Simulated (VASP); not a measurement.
Here is a VASP 6.6.1 calculation.

File INCAR:

```
SYSTEM = Pt
PREC = Accurate
ENCUT = 500
EDIFF = 1E-6
ISMEAR = -1
SIGMA = 0.15
LREAL = .False.
LASPH = .True.
NELM = 120
ALGO = Normal
ISIF = 2
LWAVE = .False.
LCHARG = .True.
LELF = .True.
LVHAR = .True.
NBANDS = 17
GGA_COMPAT = .False.
```

Contents of KPOINTS:

```
regular mesh
0
Gamma
  12 12 8
  0 0 0
```

File POSCAR:

```
Pt
1.0
    2.7079582014      0.0000000000      0.0000000000
   -1.3539791007      2.3451605948      0.0000000000
    0.0000000000      0.0000000000      4.6781625695
Pt
2
Direct
    0.6666666667      0.3333333333      0.7500000000
    0.3333333333      0.6666666667      0.2500000000
```

Potentials or basis: VASP PAW LDA potentials, release 64 (Pt).

Launch:

```bash
$ cat potpaw_LDA.64/Pt/POTCAR > POTCAR
$ mpirun -np 1 vasp_std > vasp.out
```

Question: Predict the pressure.

Answer: 1.6 GPa.

Question: Predict the band gap on the k mesh.

Answer: Zero (bands 10 and 11 overlap by 1.44 eV).

Stress tensor (GPa, compression positive):
```
 2.56  0.00  0.00
 0.00  2.56  0.00
 0.00  0.00 -0.20
```

Caveat: spin-orbit coupling is left out, which moves the levels of the heavy elements.

Cost: the LDA single point behind this (2 atoms in its input) needed 26 s on one MPI rank of Intel Xeon (Emerald Rapids). The host was shared, so the time is rough.
